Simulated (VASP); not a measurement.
# Cu (Im-3m) in VASP: single point with LDA

Aim: the single point of Cu with LDA.

Program: VASP 6.6.1. These are calculated values, not measurements. Logs are shortened: lines on timing, memory, paths and dates and some standing lists are left out, and cuts for length are marked.

**1. The cell of the first run**

Symmetry: Im-3m, No. 229, cubic system. The conventional cell has a = 2.796 Å, b = 2.796 Å, c = 2.796 Å, α = 90.00°, β = 90.00°, γ = 90.00°. Within 3.2 Å of Cu (site symmetry m-3m) lie 14 Cu at 2.42 to 2.80 Å.

This isn't the form of Cu at room conditions, which is fcc.

**2. Single point, LDA**

File INCAR:

```
SYSTEM = Cu
ALGO = Normal ; EDIFF = 1E-6
ENCUT = 600 ; GGA = CA
GGA_COMPAT = .FALSE. ; ISIF = 2
ISMEAR = 0 ; LASPH = .TRUE.
LCHARG = .FALSE. ; LREAL = .FALSE.
LWAVE = .FALSE. ; NBANDS = 12
NELM = 120 ; PREC = Accurate
SIGMA = 0.1
```

File KPOINTS:

```
k-points
0
G
  10 10 10
  0 0 0
```

File POSCAR:

```
Cu
1.0
   -1.3977970090      1.3977970090      1.3977970090
    1.3977970090     -1.3977970090      1.3977970090
    1.3977970090      1.3977970090     -1.3977970090
Cu
1
Direct
    0.0000000000      0.0000000000      0.0000000000
```

Potentials or basis: VASP PAW LDA potentials, release 64 (Cu).

On the command line:

```console
cat potpaw_LDA.64/Cu/POTCAR > POTCAR
mpirun -np 1 vasp_std > vasp.out
```

OUTCAR:

```text
SYSTEM = Cu
   EDIFF = 1E-6
   ENCUT = 600
   GGA = CA
   ISIF = 2
   ISMEAR = 0
   LASPH = .TRUE.
   LREAL = .FALSE.
   NELM = 120
   PREC = Accurate

 ion  position               nearest neighbor table
   1  0.000  0.000  0.000-

  LATTYP: Found a body centered cubic cell.
 ALAT       =     2.7955940180

  Lattice vectors:

 A1 = (  -1.3977970090,   1.3977970090,   1.3977970090)
 A2 = (   1.3977970090,  -1.3977970090,   1.3977970090)
 A3 = (   1.3977970090,   1.3977970090,  -1.3977970090)

Analysis of symmetry for initial positions (statically):
=====================================================================
 Subroutine PRICEL returns:
 Original cell was already a primitive cell.

 Routine SETGRP: Setting up the symmetry group for a
 body centered cubic supercell.

 Subroutine GETGRP returns: Found 48 space group operations
 (whereof 48 operations were pure point group operations)
 out of a pool of 48 trial point group operations.

The static configuration has the point symmetry O_h .

Analysis of symmetry for dynamics (positions and initial velocities):
=====================================================================
 Subroutine PRICEL returns:
 Original cell was already a primitive cell.

 Routine SETGRP: Setting up the symmetry group for a
 body centered cubic supercell.

 Subroutine GETGRP returns: Found 48 space group operations
 (whereof 48 operations were pure point group operations)
 out of a pool of 48 trial point group operations.

The dynamic configuration has the point symmetry O_h .

 Subroutine INISYM returns: Found 48 space group operations
 (whereof 48 operations are pure point group operations),
 and found     1 'primitive' translations

----------------------------------------------------------------------------------------

                                     Primitive cell

  volume of cell :      10.9243

  direct lattice vectors                    reciprocal lattice vectors
    -1.397797009  1.397797009  1.397797009     0.000000000  0.357705730  0.357705730
     1.397797009 -1.397797009  1.397797009     0.357705730  0.000000000  0.357705730
     1.397797009  1.397797009 -1.397797009     0.357705730  0.357705730  0.000000000

  length of vectors
     2.421055438  2.421055438  2.421055438     0.505872295  0.505872295  0.505872295

  position of ions in fractional coordinates (direct lattice)
     0.000000000  0.000000000  0.000000000

  ion indices of the primitive-cell ions
[... 80 lines left out ...]
   ISIF   =      2    stress and relaxation
   ISYM   =      2    0-nonsym 1-usesym 2-fastsym
   POTIM  = 0.5000    time-step for ionic-motion
   TEBEG  =    0.0;   TEEND  =   0.0 temperature during run
   PSTRESS=    0.0 pullay stress
   NELECT =      11.0000    total number of electrons
   NUPDOWN=      -1.0000    fix difference up-down
   EMIN   =  10.00;   EMAX   =-10.00  energy-range for DOS
   EFERMI =   0.00;   METHOD = LEGACY
   ISMEAR =     0;   SIGMA  =   0.10  broadening in eV -4-tet -1-fermi 0-gaus
   EFERMI_NEDOS =   21; number of points for ismear=-14 and -15
   IALGO  =     38    algorithm
   IMIX   =      4    mixing-type and parameters
     AMIX     =   0.40;   BMIX     =  1.00
     AMIX_MAG =   1.60;   BMIX_MAG =  1.00
  volume/ion in A,a.u.               =      10.92        73.72
  Fermi-wavevector in a.u.,A,eV,Ry     =   1.640873  3.100800 36.633197  2.692464
  Thomas-Fermi vector in A             =   2.731438
   LORBIT       =      0    0 simple, 1 ext, 2 COOP (PROOUT), +10 PAW based schemes
   GGA     = CA    functional components
   LHFCALC =     F    Hartree Fock is set to
   AEXX    =    0.0000 exact exchange contribution
   IVDW    =     0    specifies the selected vdW correction
   LEPSILON=     F    determine dielectric tensor
   LRPA    =     F    only Hartree local field effects (RPA)
 non-spin polarized calculation
 Gauss-broadening in eV      SIGMA  =   0.10
  energy-cutoff  :      600.00
  volume of cell :       10.92
 maximum number of plane-waves:       374
   NGX =  9   NGY =  9   NGZ =  9

 number of electron      11.0000007 magnetization

 Free energy of the ion-electron system (eV)
  ---------------------------------------------------
  ext. energy  EPLUGINS =         0.00000000
  ---------------------------------------------------
  free energy    TOTEN  =        -4.64593372 eV

  energy without entropy =       -4.64271929  energy(sigma->0) =       -4.64432650

 E-fermi :   8.4106     XC(G=0): -13.5685

 val. band max:        8.3423651397   @ k =   0.3000   0.1000   0.1000
 cond. band min:       8.4110097348   @ k =   0.2000   0.2000   0.1000
 fundamental gap:      0.0686445951
 Fermi energy:         8.4106313021

 k-point     1 :       0.0000    0.0000    0.0000
  band No.  band energies     occupation
      1      -1.5950      2.00000
      2       4.9326      2.00000
      3       4.9326      2.00000
      4       4.9326      2.00000
      5       6.0855      2.00000
      6       6.0855      2.00000
      7      34.2439      0.00000
      8      34.2439      0.00000
      9      34.2439      0.00000
     10      38.4543      0.00000
     11      38.4543      0.00000
     12      38.4576      0.00000
[... 331 lines left out ...]
 k-point    24 :      -0.3000    0.3000    0.1000
  band No.  band energies     occupation
      1       1.8852      2.00000
      2       4.5719      2.00000
      3       4.8417      2.00000
      4       5.7281      2.00000
      5       6.1204      2.00000
      6       6.4342      2.00000
      7      20.3475      0.00000
      8      26.6954      0.00000
      9      27.4509      0.00000
     10      33.8534      0.00000
     11      34.4015      0.00000
     12      37.2730      0.00000

 [... further k-points ...]

------------------------ aborting loop because EDIFF is reached ----------------------------------------

  FORCE on cell =-STRESS in cart. coord.  units (eV):
  Direction    XX          YY          ZZ          XY          YZ          ZX
  --------------------------------------------------------------------------------------
  -------------------------------------------------------------------------------------
  Total        0.0543489      0.0543489      0.0543489     -0.0000000     -0.0000000     -0.0000000
  in kB        7.9709296      7.9709296      7.9709296     -0.0000000     -0.0000000     -0.0000000
  external PRESSURE =       7.9709296 kB  Pullay stress =       0.0000000 kB

 VOLUME and BASIS-vectors are now :
 -----------------------------------------------------------------------------
  energy-cutoff  :      600.00
  volume of cell :       10.92
      direct lattice vectors                 reciprocal lattice vectors
    -1.397797009  1.397797009  1.397797009     0.000000000  0.357705730  0.357705730
     1.397797009 -1.397797009  1.397797009     0.357705730  0.000000000  0.357705730
     1.397797009  1.397797009 -1.397797009     0.357705730  0.357705730  0.000000000

 POSITION                                       TOTAL-FORCE (eV/Angst)
 -----------------------------------------------------------------------------------
      0.00000      0.00000      0.00000        -0.000000     -0.000000      0.000000
 -----------------------------------------------------------------------------------
    total drift:                                0.000000     -0.000000      0.000000

  FREE ENERGIE OF THE ION-ELECTRON SYSTEM (eV)
  ---------------------------------------------------
  free  energy   TOTEN  =        -4.6459337152 eV

  energy  without entropy=       -4.6427192860  energy(sigma->0) =       -4.64432650
```

OSZICAR:

```text
N       E                     dE             d eps       ncg     rms          rms(c)
DAV:   1     0.439856583238E+02    0.43986E+02   -0.58028E+03  1288   0.181E+03
DAV:   2    -0.424782698411E+01   -0.48233E+02   -0.45128E+02  1172   0.214E+02
DAV:   3    -0.566107236112E+01   -0.14132E+01   -0.14060E+01  1344   0.427E+01
DAV:   4    -0.566993821775E+01   -0.88659E-02   -0.88645E-02  1272   0.296E+00
DAV:   5    -0.567001938656E+01   -0.81169E-04   -0.81167E-04  1308   0.281E-01    0.799E+00
DAV:   6    -0.500873802303E+01    0.66128E+00   -0.14122E+01  1288   0.766E+01    0.367E+00
DAV:   7    -0.466482693310E+01    0.34391E+00   -0.21574E+00  1324   0.297E+01    0.684E-01
DAV:   8    -0.464697800549E+01    0.17849E-01   -0.87768E-03  1456   0.995E-01    0.227E-01
DAV:   9    -0.464592004420E+01    0.10580E-02   -0.46599E-03  1424   0.120E+00    0.177E-02
DAV:  10    -0.464593217792E+01   -0.12134E-04   -0.25496E-05  1360   0.734E-02    0.698E-03
DAV:  11    -0.464593371002E+01   -0.15321E-05   -0.12072E-06   904   0.244E-02    0.456E-04
DAV:  12    -0.464593371521E+01   -0.51950E-08   -0.82227E-08   632   0.308E-03
   1 F= -.46459337E+01 E0= -.46443265E+01  d E =-.321443E-02
```

Run time: 8.3 s. Hardware: 1 thread of Intel Xeon 8481C, shared host; peak memory 0.12 GiB.

Results:

* Free energy: -4.6459 eV
* Pressure: 0.8 GPa
* Band gap on the k mesh: zero (an odd number of electrons rules out a gap without spin polarisation)

The gap in the log of VASP goes by the Fermi energy; the results here count the filled bands.